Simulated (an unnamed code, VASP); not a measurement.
## MoW14: VASP beside the unnamed code

```
Mo W
1.0
     6.32000    0.00000    0.00000
     0.00000    6.32000    0.00000
     0.00000    0.00000    6.32000
Mo W
1 14
Direct
  0.99898 0.00196 0.00292
  0.50276 0.00064 0.00154
  0.00035 0.49820 0.00153
  0.00034 0.00063 0.49914
  0.25147 0.24895 0.24987
  0.50435 0.49663 0.00289
  0.50434 0.00194 0.49755
  0.99903 0.49665 0.49755
  0.25155 0.74941 0.25028
  0.25156 0.24937 0.75033
  0.50298 0.49797 0.49891
  0.75201 0.74949 0.24987
  0.75202 0.24895 0.75039
  0.25139 0.74957 0.75048
  0.75158 0.74942 0.75033
```

Alike in both runs: functional PBEsol; k mesh 3 × 3 × 3; occupations gaussian, width 0.05 eV; no spin polarisation.

The unnamed code relaxed the structure, and its values are those at the end. VASP's run is a single point on that final structure, the one shown.

```csv
,VASP,unnamed code
version,VASP 6.6.1,unnamed code
potentials or method,"VASP PAW PBE potentials, release 64 (Mo_sv, W_sv)","scalar-relativistic, plane waves, PAW"
plane-wave cutoff (eV),520,420
valence electrons in the cell,210,210
```

VASP gave:

| Quantity | Value |
| --- | --- |
| rms of the force components (eV/Å) | 0.010 |

Q: What did the unnamed code give for the same quantities?

A: rms of the force components (eV/Å): 0.007.

VASP's potentials were made for PBE, not for PBEsol, and the unnamed code warns of the same on its side. The functional is the same, so the differences come from potentials, cutoffs and numerics.

Spin-orbit coupling is off throughout.

Cost of the runs:

|  | VASP | unnamed code |
| --- | --- | --- |
| wall time | not given | 38 s |
| run on | 1 core | 4 threads |
| processor | Intel Xeon Platinum 8488C (Sapphire Rapids) | Intel Xeon Platinum 8259CL (Skylake/Cascade Lake) |
| launch command | `mpirun -np 1 vasp_std > vasp.out` | `dft run input.yaml --threads 4 --pin off --max-ram 10240MiB --backend cpu --events-out ev --progress --plain --runs-dir out` |

Each time is that of a single run on a shared host, so it is rough. The unnamed code's time covers its whole relaxation, of 5 steps. The unnamed code was a development build. These times show the scale of the cost.
